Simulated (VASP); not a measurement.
# Rh (Cmcm) in VASP: notebook, part 2 of 2

VASP 6.6.1. Earlier steps stand in the parts before.

**3. Single point, PBEsol**

Input file INCAR:

```
PREC     = Accurate       # precision mode
ENCUT    = 520            # plane-wave cutoff, eV
EDIFF    = 1E-6           # SCF threshold, eV
ISMEAR   = 0              # smearing method
SIGMA    = 0.15           # smearing width, eV
LREAL    = F              # projectors in reciprocal space
LASPH    = T              # aspherical terms in the spheres
NELM     = 80             # most SCF steps
ALGO     = Fast           # electronic algorithm
ISIF     = 2              # what is computed and relaxed
LWAVE    = F              # write WAVECAR
LCHARG   = F              # write CHGCAR
GGA      = PS             # functional
NBANDS   = 38             # bands
```

Input file KPOINTS:

```
regular mesh
0
Gamma
  18 18 6
```

Input file POSCAR:

```
Rh
1.0
    2.9697432505      0.0000000000      0.0000000000
   -1.4848716253      2.2321851873      0.0000000000
    0.0000000000      0.0000000000      8.0877844121
Rh
4
Direct
    0.0000000000      0.0000000000      0.0000000000
    0.3333333333      0.6666666667      0.2500000000
    0.0000000000      0.0000000000      0.5000000000
    0.6666666667      0.3333333333      0.7500000000
```

Potentials or basis: VASP PAW PBE potentials, release 64 (Rh_pv).

Run with:

```sh
$ cat potpaw_PBE.64/Rh_pv/POTCAR > POTCAR
$ mpirun -np 1 vasp_std > vasp.out
```

OUTCAR:

```text
PREC = Accurate
   ENCUT = 520
   EDIFF = 1E-6
   ISMEAR = 0
   LREAL = F
   LASPH = T
   NELM = 80
   ISIF = 2
   GGA = PS

 ion  position               nearest neighbor table
   1  0.000  0.000  0.000-   2 2.51   4 2.51   4 2.62   2 2.62   4 2.62   2 2.62
   2  0.333  0.667  0.250-   1 2.51   3 2.51   1 2.62   3 2.62   1 2.62   3 2.62
   3  0.000  0.000  0.500-   2 2.51   4 2.51   4 2.62   2 2.62   4 2.62   2 2.62
   4  0.667  0.333  0.750-   1 2.51   3 2.51   1 2.62   3 2.62   1 2.62   3 2.62

  Warning from LATTYP: Monoclinic adjustment (A1->A3, A2->A1, A3->A2)!
  LATTYP: Found a base centered orthorhombic cell.
 ALAT       =     2.9697432505
 B/A-ratio  =     1.5032849637
 C/A-ratio  =     2.7233951658

  Lattice vectors:

 A1 = (   1.4848716253,  -2.2321851873,   0.0000000000)
 A2 = (   1.4848716252,   2.2321851873,   0.0000000000)
 A3 = (   0.0000000000,   0.0000000000,   8.0877844121)

Analysis of symmetry for initial positions (statically):
=====================================================================
 Subroutine PRICEL returns:
 Original cell was already a primitive cell.

 Routine SETGRP: Setting up the symmetry group for a
 base centered orthorhombic supercell.

 Subroutine GETGRP returns: Found  8 space group operations
 (whereof  4 operations were pure point group operations)
 out of a pool of  8 trial point group operations.

The static configuration has the point symmetry C_2h.
 The point group associated with its full space group is D_2h.

Analysis of symmetry for dynamics (positions and initial velocities):
=====================================================================
 Subroutine PRICEL returns:
 Original cell was already a primitive cell.

 Routine SETGRP: Setting up the symmetry group for a
 base centered orthorhombic supercell.

 Subroutine GETGRP returns: Found  8 space group operations
 (whereof  4 operations were pure point group operations)
 out of a pool of  8 trial point group operations.

The dynamic configuration has the point symmetry C_2h.
 The point group associated with its full space group is D_2h.

 Subroutine INISYM returns: Found  8 space group operations
 (whereof  4 operations are pure point group operations),
 and found     1 'primitive' translations

----------------------------------------------------------------------------------------

                                     Primitive cell

  volume of cell :      53.6141

  direct lattice vectors                    reciprocal lattice vectors
     2.969743251  0.000000000  0.000000000     0.336729446  0.223995752  0.000000000
    -1.484871625  2.232185187  0.000000000     0.000000000  0.447991504  0.000000000
     0.000000000  0.000000000  8.087784412     0.000000000  0.000000000  0.123643256

  length of vectors
     2.969743251  2.680950289  8.087784412     0.404426528  0.447991504  0.123643256

  position of ions in fractional coordinates (direct lattice)
     0.000000000  0.000000000  0.000000000
     0.333333333  0.666666667  0.250000000
     0.000000000  0.000000000  0.500000000
     0.666666667  0.333333333  0.750000000

  ion indices of the primitive-cell ions
   primitive index   ion index
                 1           1
                 2           2
                 3           3
[... 27 lines left out ...]

 Following reciprocal coordinates:
            Coordinates               Weight
  0.000000  0.000000  0.000000      1.000000
  0.055556 -0.000000  0.000000      4.000000
  0.111111 -0.000000  0.000000      4.000000
  0.166667  0.000000  0.000000      4.000000
  0.222222  0.000000  0.000000      4.000000
  0.277778 -0.000000  0.000000      4.000000
[... 16 lines left out ...]
 -0.333333  0.055556  0.000000      4.000000
 -0.277778  0.055556  0.000000      4.000000
 [... further k-points ...]
   k-points           NKPTS =    364   k-points in BZ     NKDIM =    364   number of bands    NBANDS=     38
   number of dos      NEDOS =    301   number of ions     NIONS =      4
   total plane-waves  NPLWV =  28800
   dimension x,y,z NGX =    24 NGY =   20 NGZ =   60
   dimension x,y,z NGXF=    48 NGYF=   40 NGZF=  120
   ions per type =               4
   NGX,Y,Z   is equivalent  to a cutoff of  13.44, 12.40, 12.33 a.u.
   NGXF,Y,Z  is equivalent  to a cutoff of  26.87, 24.80, 24.67 a.u.
 SYSTEM =  unknown system
   PREC   = accura    normal or accurate (medium, high low for compatibility)
   ISTART =      0    job   : 0-new  1-cont  2-samecut
   ICHARG =      2    charge: 1-file 2-atom 10-const
   ISPIN  =      1    spin polarized calculation?
   LNONCOLLINEAR =      F non collinear calculations
   LSORBIT =      F    spin-orbit coupling
   LASPH  =      T    aspherical Exc in radial PAW
   ENCUT  =  520.0 eV  38.22 Ry    6.18 a.u.   5.52  4.98 15.04*2*pi/ulx,y,z
   NELM   =     80;   NELMIN=  2; NELMDL= -5     # of ELM steps
   EDIFF  = 0.1E-05   stopping-criterion for ELM
   LREAL  =      F    real-space projection
   EDIFFG = 0.1E-04   stopping-criterion for IOM
   NSW    =      0    number of steps for IOM
   IBRION =     -1    ionic relax: 0-MD 1-quasi-New 2-CG
   NFREE  =      0    steps in history (QN), initial steepest desc. (CG)
   ISIF   =      2    stress and relaxation
   ISYM   =      2    0-nonsym 1-usesym 2-fastsym
   POTIM  = 0.5000    time-step for ionic-motion
   TEBEG  =    0.0;   TEEND  =   0.0 temperature during run
   PSTRESS=    0.0 pullay stress
   NELECT =      60.0000    total number of electrons
   NUPDOWN=      -1.0000    fix difference up-down
   EMIN   =  10.00;   EMAX   =-10.00  energy-range for DOS
   EFERMI =   0.00;   METHOD = LEGACY
   ISMEAR =     0;   SIGMA  =   0.15  broadening in eV -4-tet -1-fermi 0-gaus
   EFERMI_NEDOS =   21; number of points for ismear=-14 and -15
   IALGO  =     68    algorithm
   IMIX   =      4    mixing-type and parameters
     AMIX     =   0.40;   BMIX     =  1.00
     AMIX_MAG =   1.60;   BMIX_MAG =  1.00
  volume/ion in A,a.u.               =      13.40        90.45
  Fermi-wavevector in a.u.,A,eV,Ry     =   1.699674  3.211919 39.305767  2.888892
  Thomas-Fermi vector in A             =   2.779948
   LORBIT       =      0    0 simple, 1 ext, 2 COOP (PROOUT), +10 PAW based schemes
   GGA     = PS    functional components
   LHFCALC =     F    Hartree Fock is set to
   AEXX    =    0.0000 exact exchange contribution
   IVDW    =     0    specifies the selected vdW correction
   LEPSILON=     F    determine dielectric tensor
   LRPA    =     F    only Hartree local field effects (RPA)
 non-spin polarized calculation
 RMM-DIIS sequential band-by-band and
 Gauss-broadening in eV      SIGMA  =   0.15
  energy-cutoff  :      520.00
  volume of cell :       53.61
 maximum number of plane-waves:      1472
 NGX is ok and might be reduce to    24

 number of electron      60.0000006 magnetization

 Free energy of the ion-electron system (eV)
  ---------------------------------------------------
  ext. energy  EPLUGINS =         0.00000000
  ---------------------------------------------------
  free energy    TOTEN  =       -31.74833436 eV

  energy without entropy =      -31.67957551  energy(sigma->0) =      -31.71395494

 E-fermi :  12.2221     XC(G=0): -14.3591

 val. band max:       12.2213784058   @ k =  -0.3333   0.1111   0.3333
 cond. band min:      12.2236293450   @ k =   0.0556  -0.0000   0.3333
 fundamental gap:      0.0022509391
 Fermi energy:        12.2220745731

 k-point     1 :       0.0000    0.0000    0.0000
  band No.  band energies     occupation
      1     -35.1501      2.00000
      2     -34.6815      2.00000
      3     -34.6282      2.00000
      4     -34.2704      2.00000
      5     -34.2664      2.00000
      6     -34.2202      2.00000
[... 973 lines left out ...]
     37      22.4384      0.00000
     38      24.1629      0.00000

 [... further k-points ...]

------------------------ aborting loop because EDIFF is reached ----------------------------------------

  FORCE on cell =-STRESS in cart. coord.  units (eV):
  Direction    XX          YY          ZZ          XY          YZ          ZX
  --------------------------------------------------------------------------------------
  -------------------------------------------------------------------------------------
  Total       -2.8698594      3.5336890      9.3594377     -0.0000000      0.0000000      0.0000000
  in kB      -85.7615290    105.5990995    279.6930323     -0.0000000      0.0000000      0.0000000
  external PRESSURE =      99.8435343 kB  Pullay stress =       0.0000000 kB

 VOLUME and BASIS-vectors are now :
 -----------------------------------------------------------------------------
  energy-cutoff  :      520.00
  volume of cell :       53.61
      direct lattice vectors                 reciprocal lattice vectors
     2.969743251  0.000000000  0.000000000     0.336729446  0.223995752  0.000000000
    -1.484871625  2.232185187  0.000000000     0.000000000  0.447991504  0.000000000
     0.000000000  0.000000000  8.087784412     0.000000000  0.000000000  0.123643256

 POSITION                                       TOTAL-FORCE (eV/Angst)
 -----------------------------------------------------------------------------------
      0.00000      0.00000      0.00000         0.000000      0.000000      0.000000
     -0.00000      1.48812      2.02195        -0.000000      0.736624     -0.000000
      0.00000      0.00000      4.04389         0.000000      0.000000      0.000000
      1.48487      0.74406      6.06584         0.000000     -0.736624     -0.000000
 -----------------------------------------------------------------------------------
    total drift:                               -0.000000      0.000000     -0.000000

  FREE ENERGIE OF THE ION-ELECTRON SYSTEM (eV)
  ---------------------------------------------------
  free  energy   TOTEN  =       -31.7483343639 eV

  energy  without entropy=      -31.6795755143  energy(sigma->0) =      -31.71395494
```

Run time: 6 min. Hardware: 1 thread of AMD EPYC 9R45 (Zen 5), shared host; peak memory 0.53 GiB.

What came out:

```yaml
Free_energy: -31.7483 eV
Pressure: 10.0 GPa
Largest_force: 0.737 eV/Å
Band_gap_on_the_k_mesh: zero (bands 30 and 31 overlap by 2.09 eV)
```

Forces on the atoms (eV/Å):
```
Rh   0.000  0.000  0.000
Rh   0.000  0.737  0.000
Rh   0.000  0.000  0.000
Rh   0.000 -0.737  0.000
```

Caveat: the cell differs from its parent crystal (strain +e along x and -e along y +0.0733, strain +e along z and -e/2 along x and y -0.0733); the stress differs along the axes, from -9 to 28 GPa; the PAW data sets were made with another functional, which shifts forces and pressure a little.
